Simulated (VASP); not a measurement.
# Cs2As (Fm-3m) in VASP: single point with PBEsol

Aim: the single point of Cs2As with PBEsol.

Everything below comes from runs of VASP 6.6.1. Logs are shortened: lines on timing, memory, paths and dates and some standing lists are left out, and cuts for length are marked.

### Step 1. The cell of the first run

Symmetry: Fm-3m, No. 225, cubic system. The conventional cell has a = 7.584 Å, b = 7.584 Å, c = 7.584 Å, α = 90.00°, β = 90.00°, γ = 90.00°. Within 4.3 Å of Cs (site symmetry -43m) lie 4 As at 3.28 Å and 6 Cs at 3.79 Å. As (site symmetry m-3m) has 8 Cs at 3.28 Å within 4.3 Å.

### Step 2. Single point, PBEsol

File POSCAR:

```
Cs2As
1.0
    0.0000000000      3.7919770000      3.7919770000
    3.7919770000      0.0000000000      3.7919770000
    3.7919770000      3.7919770000      0.0000000000
Cs As
2 1
Direct
    0.2500000000      0.2500000000      0.2500000000
    0.7500000000      0.7500000000      0.7500000000
    0.0000000000      0.0000000000      0.0000000000
```

File INCAR.step1:

```
SYSTEM = Cs2As
PREC = Accurate
ENCUT = 400
EDIFF = 1E-6
ISMEAR = -1
SIGMA = 0.0902
LREAL = .FALSE.
LASPH = .TRUE.
NELM = 120
ALGO = Normal
ISIF = 2
LWAVE = .FALSE.
LCHARG = .TRUE.
GGA = PS
NBANDS = 18
GGA_COMPAT = .FALSE.
NEDOS = 2001
LORBIT = 11
```

File KPOINTS.step1:

```
Automatic mesh
0
G
  8 8 8
  0 0 0
```

File INCAR.step2:

```
SYSTEM = Cs2As
PREC = Accurate
ENCUT = 400
EDIFF = 1E-6
ISMEAR = -5
SIGMA = 0.0902
LREAL = .FALSE.
LASPH = .TRUE.
NELM = 120
ALGO = Normal
ISIF = 2
LWAVE = .FALSE.
LCHARG = .FALSE.
GGA = PS
LORBIT = 10
NBANDS = 18
NEDOS = 2001
ICHARG = 11
GGA_COMPAT = .FALSE.
```

File KPOINTS.step2:

```
Automatic mesh
0
G
  12 12 12
  0 0 0
```

Potentials or basis: VASP PAW PBE potentials, release 64 (Cs_sv, As).

The run is started by

```sh
> cat potpaw_PBE.64/Cs_sv/POTCAR potpaw_PBE.64/As/POTCAR > POTCAR
> cp INCAR.step1 INCAR
> cp KPOINTS.step1 KPOINTS
> mpirun -np 1 vasp_std > vasp.out
> cp INCAR.step2 INCAR
> cp KPOINTS.step2 KPOINTS
> mpirun -np 1 vasp_std > vasp.out
```

OUTCAR:

```text
SYSTEM = Cs2As
   PREC = Accurate
   ENCUT = 400
   EDIFF = 1E-6
   ISMEAR = -5
   LREAL = .FALSE.
   LASPH = .TRUE.
   NELM = 120
   ISIF = 2
   GGA = PS
   LORBIT = 10
   ICHARG = 11

 ion  position               nearest neighbor table
   1  0.250  0.250  0.250-
   2  0.750  0.750  0.750-
   3  0.000  0.000  0.000-

  LATTYP: Found a face centered cubic cell.
 ALAT       =     7.5839540000

  Lattice vectors:

 A1 = (   0.0000000000,   3.7919770000,   3.7919770000)
 A2 = (   3.7919770000,   0.0000000000,   3.7919770000)
 A3 = (   3.7919770000,   3.7919770000,   0.0000000000)

Analysis of symmetry for initial positions (statically):
=====================================================================
 Subroutine PRICEL returns:
 Original cell was already a primitive cell.

 Routine SETGRP: Setting up the symmetry group for a
 face centered cubic supercell.

 Subroutine GETGRP returns: Found 48 space group operations
 (whereof 48 operations were pure point group operations)
 out of a pool of 48 trial point group operations.

The static configuration has the point symmetry O_h .

Analysis of symmetry for dynamics (positions and initial velocities):
=====================================================================
 Subroutine PRICEL returns:
 Original cell was already a primitive cell.

 Routine SETGRP: Setting up the symmetry group for a
 face centered cubic supercell.

 Subroutine GETGRP returns: Found 48 space group operations
 (whereof 48 operations were pure point group operations)
 out of a pool of 48 trial point group operations.

The dynamic configuration has the point symmetry O_h .

 Subroutine INISYM returns: Found 48 space group operations
 (whereof 48 operations are pure point group operations),
 and found     1 'primitive' translations

----------------------------------------------------------------------------------------

                                     Primitive cell

  volume of cell :     109.0504

  direct lattice vectors                    reciprocal lattice vectors
     0.000000000  3.791977000  3.791977000    -0.131857340  0.131857340  0.131857340
     3.791977000  0.000000000  3.791977000     0.131857340 -0.131857340  0.131857340
[... 87 lines left out ...]
   ENCUT  =  400.0 eV  29.40 Ry    5.42 a.u.   8.75  8.75  8.75*2*pi/ulx,y,z
   NELM   =    120;   NELMIN=  2; NELMDL=  0     # of ELM steps
   EDIFF  = 0.1E-05   stopping-criterion for ELM
   LREAL  =      F    real-space projection
   EDIFFG = 0.1E-04   stopping-criterion for IOM
   NSW    =      0    number of steps for IOM
   IBRION =     -1    ionic relax: 0-MD 1-quasi-New 2-CG
   NFREE  =      0    steps in history (QN), initial steepest desc. (CG)
   ISIF   =      2    stress and relaxation
   ISYM   =      2    0-nonsym 1-usesym 2-fastsym
   POTIM  = 0.5000    time-step for ionic-motion
   TEBEG  =    0.0;   TEEND  =   0.0 temperature during run
   PSTRESS=    0.0 pullay stress
   NELECT =      23.0000    total number of electrons
   NUPDOWN=      -1.0000    fix difference up-down
   EMIN   =  10.00;   EMAX   =-10.00  energy-range for DOS
   EFERMI =   0.00;   METHOD = LEGACY
   ISMEAR =    -5;   SIGMA  =   0.09  broadening in eV -4-tet -1-fermi 0-gaus
   EFERMI_NEDOS =   21; number of points for ismear=-14 and -15
   IALGO  =     38    algorithm
   IMIX   =      4    mixing-type and parameters
     AMIX     =   0.40;   BMIX     =  1.00
     AMIX_MAG =   1.60;   BMIX_MAG =  1.00
  volume/ion in A,a.u.               =      36.35       245.30
  Fermi-wavevector in a.u.,A,eV,Ry     =   0.974485  1.841509 12.920374  0.949621
  Thomas-Fermi vector in A             =   2.104948
   LORBIT       =     10    0 simple, 1 ext, 2 COOP (PROOUT), +10 PAW based schemes
   GGA     = PS    functional components
   LHFCALC =     F    Hartree Fock is set to
   AEXX    =    0.0000 exact exchange contribution
   IVDW    =     0    specifies the selected vdW correction
   LEPSILON=     F    determine dielectric tensor
   LRPA    =     F    only Hartree local field effects (RPA)
 non-spin polarized calculation
 Fermi weights with tetrahedron method with Bloechl corrections
  energy-cutoff  :      400.00
  volume of cell :      109.05
 maximum number of plane-waves:      2006

 number of electron      23.0000002 magnetization

 Free energy of the ion-electron system (eV)
  ---------------------------------------------------
  ext. energy  EPLUGINS =         0.00000000
  ---------------------------------------------------
  free energy    TOTEN  =        -6.77690811 eV

  energy without entropy =       -6.77690811  energy(sigma->0) =       -6.77690811

 E-fermi :   2.5005     XC(G=0):  -8.7839

 val. band max:        2.5095079262   @ k =   0.5000   0.2500   0.0000
 cond. band min:       2.5053744435   @ k =  -0.4167   0.3333   0.1667
 fundamental gap:     -0.0041334827
 Fermi energy:         2.5004965468

 k-point     1 :       0.0000    0.0000    0.0000
  band No.  band energies     occupation
      1     -19.3980      2.00000
      2     -18.8577      2.00000
      3      -6.5739      2.00000
      4      -6.5739      2.00000
      5      -6.5739      2.00000
      6      -6.4259      2.00000
[... 481 lines left out ...]
      5      -6.4621      2.00000
      6      -6.0649      2.00000
[... 10 lines left out ...]
     17       7.6749      0.00000
     18       8.1990      0.00000

 [... further k-points ...]
[... 5 lines left out ...]
  --------------------------------------------------------------------------------------
  -------------------------------------------------------------------------------------
  Total        4.8720548      4.8720548      4.8720548      0.0000000      0.0000000      0.0000000
  in kB       71.5806549     71.5806549     71.5806549      0.0000000      0.0000000      0.0000000
  external PRESSURE =      71.5806549 kB  Pullay stress =       0.0000000 kB

 VOLUME and BASIS-vectors are now :
 -----------------------------------------------------------------------------
  energy-cutoff  :      400.00
  volume of cell :      109.05
      direct lattice vectors                 reciprocal lattice vectors
     0.000000000  3.791977000  3.791977000    -0.131857340  0.131857340  0.131857340
     3.791977000  0.000000000  3.791977000     0.131857340 -0.131857340  0.131857340
     3.791977000  3.791977000  0.000000000     0.131857340  0.131857340 -0.131857340

 POSITION                                       TOTAL-FORCE (eV/Angst)
 -----------------------------------------------------------------------------------
      1.89599      1.89599      1.89599        -0.000000      0.000000      0.000000
      5.68797      5.68797      5.68797         0.000000     -0.000000     -0.000000
      0.00000      0.00000      0.00000         0.000000     -0.000000      0.000000
 -----------------------------------------------------------------------------------
    total drift:                                0.000000      0.000000      0.000000

  FREE ENERGIE OF THE ION-ELECTRON SYSTEM (eV)
  ---------------------------------------------------
  free  energy   TOTEN  =        -6.7769081131 eV

  energy  without entropy=       -6.7769081131  energy(sigma->0) =       -6.77690811

 total charge

# of ion       s       p       d       tot
------------------------------------------
    1        1.871   4.631   0.115   6.617
    2        1.871   4.631   0.115   6.617
    3        1.252   1.535   0.006   2.794
--------------------------------------------------
tot          4.993  10.798   0.236  16.027
```

OUTCAR.step1:

```text
SYSTEM = Cs2As
   PREC = Accurate
   ENCUT = 400
   EDIFF = 1E-6
   ISMEAR = -1
   LREAL = .FALSE.
[... 733 lines left out ...]
    total drift:                                0.000000      0.000000      0.000000

  FREE ENERGIE OF THE ION-ELECTRON SYSTEM (eV)
  ---------------------------------------------------
  free  energy   TOTEN  =        -6.8438887034 eV

  energy  without entropy=       -6.7215463716  energy(sigma->0) =       -6.78271754

 total charge

# of ion       s       p       d       tot
------------------------------------------
    1        1.870   4.630   0.116   6.616
    2        1.870   4.630   0.116   6.616
    3        1.252   1.538   0.006   2.797
--------------------------------------------------
tot          4.991  10.799   0.238  16.029
```

Wall time 81 s (1 thread of Intel Xeon (Emerald Rapids), shared host); peak memory 0.25 GiB.

Results:

```
Valence electrons inside the program's atomic spheres : Cs 6.62; As 2.79
```

Levels at points of the mesh, in eV from the Fermi level:
| k point | band 8 | band 9 | band 10 | band 11 | band 12 | band 13 | band 14 | band 15 | band 16 | band 17 |
| --- | --- | --- | --- | --- | --- | --- | --- | --- | --- | --- |
| (0.00, 0.00, 0.00) | -8.04 | -8.04 | -1.17 | -1.17 | -1.17 | 1.93 | 2.36 | 2.36 | 6.34 | 6.34 |
| (0.50, 0.00, 0.00) | -8.61 | -7.10 | -0.31 | -0.31 | -0.10 | 2.98 | 3.83 | 3.83 | 5.30 | 5.68 |
| (0.50, 0.50, 0.00) | -7.61 | -7.49 | -1.14 | 0.37 | 0.37 | 1.85 | 3.51 | 3.51 | 5.88 | 5.89 |

Caveat: the PAW data sets were made with another functional, which shifts forces and pressure a little; spin-orbit coupling is left out, which moves the levels of the heavy elements.
